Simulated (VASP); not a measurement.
# Hf4N in VASP: further runs

Runs on Hf4N. Level: PBE+D3(BJ). Tasks: single point.

Everything below comes from runs of VASP 6.6.1. Logs are shortened: lines on timing, memory, paths and dates and some standing lists are left out, and cuts for length are marked.

## (1) The cell of the first run

The cell holds a slab with vacuum, 10 atoms: a = 6.342 Å, b = 5.017 Å, c = 22.167 Å, α = 90.00°, β = 90.00°, γ = 90.00°.

## (2) Single point, PBE+D3(BJ)

File INCAR:

```
  PREC = Accurate
  ENCUT = 520
  EDIFF = 1E-7
  ISMEAR = 0
  SIGMA = 0.1
  LREAL = F
  LASPH = T
  NELM = 80
  ALGO = Normal
  ISIF = 2
  LWAVE = F
  LCHARG = F
  LDIPOL = T
  IDIPOL = 3
  DIPOL = 0.5 0.5 0.312
  GGA = PE
  IVDW = 12
  NBANDS = 56
```

File KPOINTS:

```
Automatic mesh
0
Gamma
  4 6 1
```

File POSCAR:

```
Hf4N
1.0
    6.3423521406      0.0000000000      0.0000000000
    0.0000000000      5.0167614026      0.0000000000
    0.0000000000      0.0000000000     22.1665201410
Hf N
8 2
Direct
    0.0000000000      0.7500000000      0.1804523206
    0.5000000000      0.7500000000      0.1804523206
    0.2500000000      0.2500000000      0.2217506242
    0.7500000000      0.2500000000      0.2217506242
    0.2500000000      0.7500000000      0.2964821324
    0.7500000000      0.7500000000      0.2964821324
    0.0000000000      0.2500000000      0.3368377216
    0.5000000000      0.2500000000      0.3368377216
    0.1250000000      0.7500000000      0.4992448102
    0.1250000000      0.7500000000      0.5488691984
```

Potentials or basis: VASP PAW PBE potentials, release 64 (Hf_pv, N).

The run is started by

```bash
> cat potpaw_PBE.64/Hf_pv/POTCAR potpaw_PBE.64/N/POTCAR > POTCAR
> mpirun -np 1 vasp_std > vasp.out
```

OUTCAR:

```text
PREC = Accurate
   ENCUT = 520
   EDIFF = 1E-7
   ISMEAR = 0
   LREAL = F
   LASPH = T
   NELM = 80
   ISIF = 2
   GGA = PE
   IVDW = 12
 IVDW          = 12

 ion  position               nearest neighbor table
   1  0.000  0.750  0.180-   5 3.02   6 3.02   3 3.11   4 3.11   3 3.11   4 3.11   2 3.17   2 3.17

   2  0.500  0.750  0.180-   5 3.02   6 3.02   3 3.11   4 3.11   3 3.11   4 3.11   1 3.17   1 3.17

   3  0.250  0.250  0.222-   7 3.00   8 3.00   5 3.01   5 3.01   1 3.11   1 3.11   2 3.11   2 3.11
                             4 3.17   4 3.17
   4  0.750  0.250  0.222-   7 3.00   8 3.00   6 3.01   6 3.01   1 3.11   1 3.11   2 3.11   2 3.11
                             3 3.17   3 3.17
   5  0.250  0.750  0.296-   3 3.01   3 3.01   1 3.02   2 3.02   8 3.10   7 3.10   7 3.10   8 3.10
                             6 3.17   6 3.17
   6  0.750  0.750  0.296-   4 3.01   4 3.01   1 3.02   2 3.02   8 3.10   7 3.10   7 3.10   8 3.10
                             5 3.17   5 3.17
   7  0.000  0.250  0.337-   3 3.00   4 3.00   5 3.10   6 3.10   5 3.10   6 3.10   8 3.17   8 3.17

   8  0.500  0.250  0.337-   3 3.00   4 3.00   5 3.10   6 3.10   5 3.10   6 3.10   7 3.17   7 3.17

   9  0.125  0.750  0.499-  10 1.10
  10  0.125  0.750  0.549-   9 1.10

  LATTYP: Found a simple orthorhombic cell.
 ALAT       =     5.0167614026
 B/A-ratio  =     1.2642323666
 C/A-ratio  =     4.4184920035

  Lattice vectors:

 A1 = (   0.0000000000,  -5.0167614026,   0.0000000000)
 A2 = (   6.3423521406,   0.0000000000,   0.0000000000)
 A3 = (   0.0000000000,   0.0000000000,  22.1665201410)

Analysis of symmetry for initial positions (statically):
=====================================================================
 Subroutine PRICEL returns:
 Original cell was already a primitive cell.

 Routine SETGRP: Setting up the symmetry group for a
 simple orthorhombic supercell.

 Subroutine GETGRP returns: Found  2 space group operations
 (whereof  1 operations were pure point group operations)
 out of a pool of  8 trial point group operations.

The static configuration has the point symmetry C_1 .
 The point group associated with its full space group is C_1h.

Analysis of symmetry for dynamics (positions and initial velocities):
=====================================================================
 Subroutine PRICEL returns:
 Original cell was already a primitive cell.

 Routine SETGRP: Setting up the symmetry group for a
 simple orthorhombic supercell.

 Subroutine GETGRP returns: Found  2 space group operations
 (whereof  1 operations were pure point group operations)
 out of a pool of  8 trial point group operations.

The dynamic configuration has the point symmetry C_1 .
 The point group associated with its full space group is C_1h.

 Subroutine INISYM returns: Found  2 space group operations
 (whereof  1 operations are pure point group operations),
 and found     1 'primitive' translations

----------------------------------------------------------------------------------------

                                     Primitive cell

  volume of cell :     705.2958

  direct lattice vectors                    reciprocal lattice vectors
     6.342352141  0.000000000  0.000000000     0.157670211  0.000000000  0.000000000
     0.000000000  5.016761403  0.000000000     0.000000000  0.199331784  0.000000000
     0.000000000  0.000000000 22.166520141     0.000000000  0.000000000  0.045113080

  length of vectors
     6.342352141  5.016761403 22.166520141     0.157670211  0.199331784  0.045113080

  position of ions in fractional coordinates (direct lattice)
     0.000000000  0.750000000  0.180452321
     0.500000000  0.750000000  0.180452321
     0.250000000  0.250000000  0.221750624
     0.750000000  0.250000000  0.221750624
     0.250000000  0.750000000  0.296482132
     0.750000000  0.750000000  0.296482132
     0.000000000  0.250000000  0.336837722
     0.500000000  0.250000000  0.336837722
     0.125000000  0.750000000  0.499244810
     0.125000000  0.750000000  0.548869198

  ion indices of the primitive-cell ions
   primitive index   ion index
                 1           1
                 2           2
                 3           3
                 4           4
                 5           5
                 6           6
                 7           7
                 8           8
                 9           9
                10          10

----------------------------------------------------------------------------------------

 KPOINTS: Automatic mesh

Automatic generation of k-mesh.
 Grid dimensions read from file:
 generate k-points for:    4    6    1

 Generating k-lattice:

  Cartesian coordinates                     Fractional coordinates (reciprocal lattice)
     0.039417553  0.000000000  0.000000000     0.250000000  0.000000000  0.000000000
     0.000000000  0.033221964  0.000000000     0.000000000  0.166666667  0.000000000
     0.000000000  0.000000000  0.045113080     0.000000000  0.000000000  1.000000000

  Length of vectors
     0.039417553  0.033221964  0.045113080

  Shift w.r.t. Gamma in fractional coordinates (k-lattice)
     0.000000000  0.000000000  0.000000000

 Subroutine IBZKPT returns following result:
 ===========================================

 Found     12 irreducible k-points:

 Following reciprocal coordinates:
            Coordinates               Weight
  0.000000  0.000000  0.000000      1.000000
  0.250000  0.000000  0.000000      2.000000
  0.500000  0.000000  0.000000      1.000000
  0.000000  0.166667  0.000000      2.000000
  0.250000  0.166667  0.000000      4.000000
  0.500000  0.166667  0.000000      2.000000
  0.000000  0.333333  0.000000      2.000000
  0.250000  0.333333  0.000000      4.000000
  0.500000  0.333333  0.000000      2.000000
  0.000000  0.500000  0.000000      1.000000
  0.250000  0.500000  0.000000      2.000000
  0.500000  0.500000  0.000000      1.000000
   k-points           NKPTS =     12   k-points in BZ     NKDIM =     12   number of bands    NBANDS=     56
   number of dos      NEDOS =    301   number of ions     NIONS =     10
   total plane-waves  NPLWV = 322560
   dimension x,y,z NGX =    48 NGY =   40 NGZ =  168
   dimension x,y,z NGXF=    96 NGYF=   80 NGZF=  336
   ions per type =               8   2
   NGX,Y,Z   is equivalent  to a cutoff of  12.58, 13.26, 12.60 a.u.
   NGXF,Y,Z  is equivalent  to a cutoff of  25.16, 26.51, 25.20 a.u.
 SYSTEM =  unknown system
   PREC   = accura    normal or accurate (medium, high low for compatibility)
   ISTART =      0    job   : 0-new  1-cont  2-samecut
   ICHARG =      2    charge: 1-file 2-atom 10-const
   ISPIN  =      1    spin polarized calculation?
   LNONCOLLINEAR =      F non collinear calculations
   LSORBIT =      F    spin-orbit coupling
   LASPH  =      T    aspherical Exc in radial PAW
   ENCUT  =  520.0 eV  38.22 Ry    6.18 a.u.  11.79  9.33 41.22*2*pi/ulx,y,z
   NELM   =     80;   NELMIN=  2; NELMDL= -5     # of ELM steps
   EDIFF  = 0.1E-06   stopping-criterion for ELM
   LREAL  =      F    real-space projection
   EDIFFG = 0.1E-05   stopping-criterion for IOM
   NSW    =      0    number of steps for IOM
   IBRION =     -1    ionic relax: 0-MD 1-quasi-New 2-CG
   NFREE  =      0    steps in history (QN), initial steepest desc. (CG)
   ISIF   =      2    stress and relaxation
   ISYM   =      2    0-nonsym 1-usesym 2-fastsym
   POTIM  = 0.5000    time-step for ionic-motion
   TEBEG  =    0.0;   TEEND  =   0.0 temperature during run
   PSTRESS=    0.0 pullay stress
   NELECT =      90.0000    total number of electrons
   NUPDOWN=      -1.0000    fix difference up-down
   EMIN   =  10.00;   EMAX   =-10.00  energy-range for DOS
   EFERMI =   0.00;   METHOD = LEGACY
   ISMEAR =     0;   SIGMA  =   0.10  broadening in eV -4-tet -1-fermi 0-gaus
   EFERMI_NEDOS =   21; number of points for ismear=-14 and -15
   IALGO  =     38    algorithm
   IMIX   =      4    mixing-type and parameters
     AMIX     =   0.40;   BMIX     =  1.00
     AMIX_MAG =   1.60;   BMIX_MAG =  1.00
  volume/ion in A,a.u.               =      70.53       475.96
  Fermi-wavevector in a.u.,A,eV,Ry     =   0.824199  1.557510  9.242484  0.679303
  Thomas-Fermi vector in A             =   1.935842
   LORBIT       =      0    0 simple, 1 ext, 2 COOP (PROOUT), +10 PAW based schemes
   GGA     = PE    functional components
   LHFCALC =     F    Hartree Fock is set to
   AEXX    =    0.0000 exact exchange contribution
   IVDW    =    12    specifies the selected vdW correction
   LEPSILON=     F    determine dielectric tensor
   LRPA    =     F    only Hartree local field effects (RPA)
 non-spin polarized calculation
 Gauss-broadening in eV      SIGMA  =   0.10
  energy-cutoff  :      520.00
  volume of cell :      705.30
 maximum number of plane-waves:     19096
 NGX is ok and might be reduce to    48

 dipolmoment           0.000000      0.000000     -0.003245 electrons x Angstroem

 number of electron      89.9999989 magnetization

 dipolmoment           0.000000      0.000000      0.008225 electrons x Angstroem

 Free energy of the ion-electron system (eV)
  ---------------------------------------------------
  ext. energy  EPLUGINS =         0.00000000
  ---------------------------------------------------
  free energy    TOTEN  =       -88.53488418 eV

  energy without entropy =      -88.47369524  energy(sigma->0) =      -88.50428971

 E-fermi :  -1.3106     XC(G=0):  -4.2173

 val. band max:       -1.3325923371   @ k =   0.2500   0.3333   0.0000
 cond. band min:      -1.2648336624   @ k =   0.5000   0.5000   0.0000
 fundamental gap:      0.0677586747
 Fermi energy:        -1.3106266734

 k-point     1 :       0.0000    0.0000    0.0000
  band No.  band energies     occupation
      1     -32.5806      2.00000
      2     -32.5655      2.00000
      3     -32.5393      2.00000
      4     -32.5319      2.00000
      5     -32.4896      2.00000
      6     -32.4551      2.00000
[... 48 lines left out ...]
     55       0.2286      0.00000
     56       0.3419      0.00000

 k-point     2 :       0.2500    0.0000    0.0000
  band No.  band energies     occupation
      1     -32.5727      2.00000
      2     -32.5601      2.00000
      3     -32.5280      2.00000
      4     -32.5024      2.00000
      5     -32.4782      2.00000
      6     -32.4148      2.00000
[... 48 lines left out ...]
     55       0.0349      0.00000
     56       0.2028      0.00000

 k-point     3 :       0.5000    0.0000    0.0000
  band No.  band energies     occupation
      1     -32.5604      2.00000
      2     -32.5591      2.00000
      3     -32.5023      2.00000
      4     -32.5004      2.00000
      5     -32.4233      2.00000
      6     -32.4226      2.00000
[... 464 lines left out ...]
 k-point    11 :       0.2500    0.5000    0.0000
  band No.  band energies     occupation
      1     -32.5983      2.00000
      2     -32.5715      2.00000
      3     -32.5470      2.00000
      4     -32.5232      2.00000
      5     -32.4765      2.00000
      6     -32.4600      2.00000
[... 48 lines left out ...]
     55      -0.1971      0.00000
     56       0.0838      0.00000

 k-point    12 :       0.5000    0.5000    0.0000
  band No.  band energies     occupation
      1     -32.5674      2.00000
      2     -32.5661      2.00000
      3     -32.5403      2.00000
      4     -32.5380      2.00000
      5     -32.3654      2.00000
      6     -32.3630      2.00000
[... 48 lines left out ...]
     55      -0.4534      0.00000
     56      -0.4410      0.00000

------------------------ aborting loop because EDIFF is reached ----------------------------------------

 vacuum level on the upper side and lower side of the slab       (xc-potential included)         0.016        -0.051

 Edisp (eV)   -2.07944

 E8    (eV) :    -1.1469

  FORCE on cell =-STRESS in cart. coord.  units (eV):
  Direction    XX          YY          ZZ          XY          YZ          ZX
  --------------------------------------------------------------------------------------
  -------------------------------------------------------------------------------------
  Total      -8.10602    -0.97767     1.77728     0.00000     0.00000     0.01363
  in kB     -18.41395    -2.22091     4.03733     0.00000     0.00000     0.03097
  external pressure =       -5.53 kB  Pullay stress =        0.00 kB

 VOLUME and BASIS-vectors are now :
 -----------------------------------------------------------------------------
  energy-cutoff  :      520.00
  volume of cell :      705.30
      direct lattice vectors                 reciprocal lattice vectors
     6.342352141  0.000000000  0.000000000     0.157670211  0.000000000  0.000000000
     0.000000000  5.016761403  0.000000000     0.000000000  0.199331784  0.000000000
     0.000000000  0.000000000 22.166520141     0.000000000  0.000000000  0.045113080

 POSITION                                       TOTAL-FORCE (eV/Angst)
 -----------------------------------------------------------------------------------
      0.00000      3.76257      4.00000         0.004549      0.000000      0.137147
      3.17118      3.76257      4.00000        -0.005651      0.000000      0.145845
      1.58559      1.25419      4.91544         0.006433      0.000000     -0.085508
      4.75676      1.25419      4.91544        -0.006073      0.000000     -0.068314
      1.58559      3.76257      6.57198        -0.007423      0.000000     -0.026943
      4.75676      3.76257      6.57198         0.000805      0.000000     -0.019801
      0.00000      1.25419      7.46652        -0.022894      0.000000     -0.036794
      3.17118      1.25419      7.46652         0.028903      0.000000     -0.058853
      0.79279      3.76257     11.06652         0.001251      0.000000     -2.181277
      0.79279      3.76257     12.16652         0.000101      0.000000      2.194496
 -----------------------------------------------------------------------------------
    total drift:                               -0.000016     -0.000000     -0.000232

  FREE ENERGIE OF THE ION-ELECTRON SYSTEM (eV)
  ---------------------------------------------------
  free  energy   TOTEN  =       -90.6143192042 eV

  energy  without entropy=      -90.5531302631  energy(sigma->0) =      -90.58372473

 vacuum level on the upper side and lower side of the slab         2.630         2.584
```

Wall time 15 min (1 thread of Intel Xeon 6975P-C (Granite Rapids), shared host); peak memory 0.87 GiB.

What came out:

| Quantity | Value |
| --- | --- |
| Free energy | -90.6143 eV |
| Largest force | 2.194 eV/Å |
| Band gap on the k mesh | zero (bands 45 and 46 overlap by 0.45 eV) |
| Dispersion energy per atom | -0.208 eV |

Forces on the atoms (eV/Å):
```
Hf   0.005  0.000  0.137
Hf  -0.006  0.000  0.146
Hf   0.006  0.000 -0.086
Hf  -0.006  0.000 -0.068
Hf  -0.007  0.000 -0.027
Hf   0.001  0.000 -0.020
Hf  -0.023  0.000 -0.037
Hf   0.029  0.000 -0.059
N    0.001  0.000 -2.181
N    0.000  0.000  2.194
```

Caveat: the standard files for N, O and F lose accuracy on very short bonds; spin-orbit coupling is left out, which moves the levels of the heavy elements.

## (3) Single point, PBE+D3(BJ)

File INCAR:

```
PREC = Accurate ; ENCUT = 520
EDIFF = 1E-6 ; ISMEAR = 0
SIGMA = 0.1 ; LREAL = F
LASPH = T ; NELM = 100
ALGO = Normal ; ISIF = 2
LWAVE = F ; LCHARG = F
LDIPOL = T ; IDIPOL = 3
DIPOL = 0.5 0.5 0.312 ; GGA = PE
IVDW = 12 ; NBANDS = 56
```

File KPOINTS:

```
regular mesh
0
Gamma
  4 6 1
```

Edit POSCAR of step 2 so:

```diff
@@ -16,3 +16,3 @@
     0.5000000000      0.2500000000      0.3368377216
-    0.1250000000      0.7500000000      0.4992448102
-    0.1250000000      0.7500000000      0.5488691984
+    0.2500000000      0.5000000000      0.4992448102
+    0.2500000000      0.5000000000      0.5488691984
```

Potentials or basis: VASP PAW PBE potentials, release 64 (Hf_pv, N).

The run is started by

```bash
> cat potpaw_PBE.64/Hf_pv/POTCAR potpaw_PBE.64/N/POTCAR > POTCAR
> mpirun -np 1 vasp_std > vasp.out
```

Wall time 12 min (1 thread of Intel Xeon 6975P-C (Granite Rapids), shared host); peak memory 0.87 GiB.

It converged, with:

* Free energy: -90.6308 eV
* Largest force: 2.192 eV/Å
* Band gap on the k mesh: zero (bands 45 and 46 overlap by 0.46 eV)
* Dispersion energy per atom: -0.208 eV

Forces in eV/Å, atoms in the order of the input:
```
Hf   0.004  0.006  0.145
Hf  -0.004  0.006  0.145
Hf   0.000  0.001 -0.088
Hf   0.000 -0.004 -0.087
Hf   0.000  0.017 -0.052
Hf   0.000  0.007  0.001
Hf  -0.054 -0.005 -0.028
Hf   0.054 -0.005 -0.028
N    0.000 -0.043 -2.191
N    0.000  0.020  2.185
```

Levels at points of the mesh, in eV from the Fermi level:
```
           k point  band 43  band 44  band 45  band 46  band 47  band 48
(0.00, 0.00, 0.00)    -0.40    -0.31     0.12     0.43     0.47     0.70
(0.50, 0.00, 0.00)    -0.43    -0.37    -0.35    -0.34    -0.30     0.22
(0.00, 0.50, 0.00)    -0.44    -0.28    -0.26     0.48     0.49     0.59
(0.50, 0.50, 0.00)    -0.17    -0.16    -0.16     0.04     0.05     0.06
```

Caveat: the standard files for N, O and F lose accuracy on very short bonds; spin-orbit coupling is left out, which moves the levels of the heavy elements.

The gap in the log of VASP goes by the Fermi energy; the results here count the filled bands.